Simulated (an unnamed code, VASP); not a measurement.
Two plane-wave programs on SiO2

```
Si O
1.0
     4.93290    0.00000    0.00000
     0.00000    4.93290    0.00000
     0.00000    0.00000    6.46450
Si O
4 8
Direct
  0.81771 0.81771 0.50000
  0.68229 0.31771 0.25000
  0.18230 0.18230 0.00000
  0.31771 0.68229 0.75000
  0.26834 0.36457 0.80193
  0.13543 0.76834 0.55193
  0.73166 0.63543 0.30193
  0.86457 0.23166 0.05193
  0.76834 0.13543 0.44807
  0.63543 0.73166 0.69807
  0.23166 0.86457 0.94807
  0.36457 0.26834 0.19807
```

Alike in both runs: task relaxation of the atoms; functional PBE; k mesh 4 × 4 × 3; occupations fermi-dirac, width 0.02 eV; no spin polarisation.

|  | VASP | unnamed code |
| --- | --- | --- |
| version | VASP 6.6.1 | unnamed code |
| potentials or method | VASP PAW PBE potentials, release 64 (Si, O) | plane-wave PAW, scalar-relativistic |
| plane-wave cutoff (eV) | 520 | 420 |
| valence electrons in the cell | 64 | 64 |

The unnamed code gave:

* gap on the k mesh at the Fermi level, each at its own relaxed structure (eV): 5.65

**Question.** Estimate VASP's values.

**Answer.** gap on the k mesh at the Fermi level, each at its own relaxed structure (eV): 5.66.

The unnamed code's warnings: stress scf threshold loose.

Cost of the runs:

|  | VASP | unnamed code |
| --- | --- | --- |
| wall time | not given | 23 s |
| run on | 1 core | 1 thread |
| processor | AMD EPYC 7R43 (Zen 3) | Intel Xeon Platinum 8259CL (Skylake/Cascade Lake) |
| launch command | `mpirun -np 1 vasp_std > vasp.out` | `dft run input.yaml --threads 1 --pin off --max-ram 2560MiB --backend cpu --events-out ev --progress --plain --runs-dir out` |

Each time is that of a single run on a shared host, so it is rough. The unnamed code's time covers its whole relaxation, of 4 steps. The unnamed code was a development build. These times show the scale of the cost.
